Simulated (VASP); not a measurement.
MnCrSe3, 5 atoms in the cell. Symmetry: Pm-3m, No. 221, cubic system. The conventional cell has a = 4.546 Å, b = 4.546 Å, c = 4.546 Å, α = 90.00°, β = 90.00°, γ = 90.00°. Within 4.2 Å of Mn (site symmetry m-3m) lie 12 Se at 3.21 Å and 8 Cr at 3.94 Å. Cr (site symmetry m-3m) has 6 Se at 2.27 Å within 3.0 Å. Se (site symmetry 4/mmm) has 2 Cr at 2.27 Å within 3.0 Å. The cell was built from a structure type or drawn by symmetry, and may not be a known phase.

```yaml
Program: VASP 6.6.1
Task: single point
Functional: PBE
Potentials_or_basis: VASP PAW PBE potentials, release 64 (Mn_pv, Cr_pv, Se)
Cutoff: 500 eV
k_mesh: 4 × 4 × 4
Occupations: gaussian, width 0.1 eV
Spin: collinear spin, ferromagnetic start
Starting_moments: "[-4.0, -3.0, 0.0, 0.0, 0.0] μB"
Dipole_correction: no
Further_INCAR_settings: ALGO = Normal; EDIFF = 1e-06; NBANDS = 34
```

Potentials or basis: VASP PAW PBE potentials, release 64 (Mn_pv, Cr_pv, Se).

The run is started by

```sh
$ cat potpaw_PBE.64/Mn_pv/POTCAR potpaw_PBE.64/Cr_pv/POTCAR potpaw_PBE.64/Se/POTCAR > POTCAR
$ mpirun -np 1 vasp_std > vasp.out
```

Hardware: 1 thread of AMD EPYC 7R13 (shared host).

Question: How long does it take, and how much memory?

Answer: Wall time 2.1 min on 1 thread of AMD EPYC 7R13 (shared host), peak memory 0.23 GiB. Counts: scf iterations 19, k points 10.
